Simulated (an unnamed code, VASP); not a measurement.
## SnSe2 in VASP and in the unnamed code

The input POSCAR:

```
SnSe2
1.0
    3.8110000000      0.0000000000      0.0000000000
   -1.9055000000      3.3004228138      0.0000000000
    0.0000000000      0.0000000000      6.1360000000
Sn Se
1 2
Direct
    0.0000000000      0.0000000000      0.0000000000
    0.3333330000      0.6666670000      0.2490000000
    0.6666670000      0.3333330000      0.7510000000
```

The input INCAR.step1:

```
SYSTEM = SnSe2
PREC = Accurate
ENCUT = 400
EDIFF = 1E-5
ISMEAR = 0
SIGMA = 0.02
LREAL = .False.
LASPH = .True.
NELM = 120
ALGO = Normal
ISIF = 2
LWAVE = .True.
LCHARG = .False.
NBANDS = 20
GGA = PE
GGA_COMPAT = .False.
```

Contents of INCAR.step2:

```
SYSTEM = SnSe2
PREC = Accurate
ENCUT = 400
EDIFF = 1E-6
ISMEAR = 0
SIGMA = 0.02
LREAL = .False.
LASPH = .True.
NELM = 120
ALGO = Normal
ISIF = 2
LWAVE = .False.
LCHARG = .False.
GGA = PE
LHFCALC = .True.
AEXX = 0.2
HFSCREEN = 0.20786987370883472
PRECFOCK = Normal
NBANDS = 20
ISTART = 1
GGA_COMPAT = .False.
```

KPOINTS

```
regular mesh
0
Gamma
  6 6 2
  0 0 0
```

Input for the unnamed code:

```yaml
crystal:
  lattice:
    - [3.811, 0.0, 0.0]
    - [-1.905499999999999, 3.300422813822496, 0.0]
    - [0.0, 0.0, 6.136]
  atoms:
    - { symbol: Sn, position: [0.0, 0.0, 0.0] }
    - { symbol: Se, position: [0.333333, 0.666667, 0.24900000000000003] }
    - { symbol: Se, position: [0.666667, 0.333333, 0.751] }
basis:
  ecutwfc: 476.19925930478996
kpoints:
  mp_grid:
    grid: [6, 6, 2]
hamiltonian:
  xc:
    exchange: pbe
    correlation: pbe
    exx:
      coeff: 0.2
      omega: 0.20786987370883472
scf:
  occupations:
    method: gaussian
    width: 0.02
output:
  eigenvalues: true
```

Alike in both runs: task single point; functional PBE-based screened hybrid with a share of 0.2 of exact exchange and HFSCREEN = 0.20786987370883472; k mesh 6 × 6 × 2; occupations gaussian, width 0.02 eV; no spin polarisation.

```csv
,VASP,unnamed code
version,VASP 6.6.1,unnamed code
potentials or method,"VASP PAW PBE potentials, release 64 (Sn_d, Se), cutoff 400 eV","plane waves, PAW"
valence electrons in the cell,26,46
```

```csv
,VASP,unnamed code,unnamed code less VASP
gap on the k mesh at the Fermi level (eV),1.44,1.44,-0.002
```

VASP's potentials were made for PBE, not for PBE-based screened hybrid. The functional is the same, so the differences come from potentials, cutoffs and numerics. VASP's potentials hold 26 valence electrons a cell and the unnamed code's 46, so a difference there can come from the potentials and not from the codes. The unnamed code's warnings: structure snapped to symmetry.

The k mesh is coarse, so the values compare programs but aren't converged.
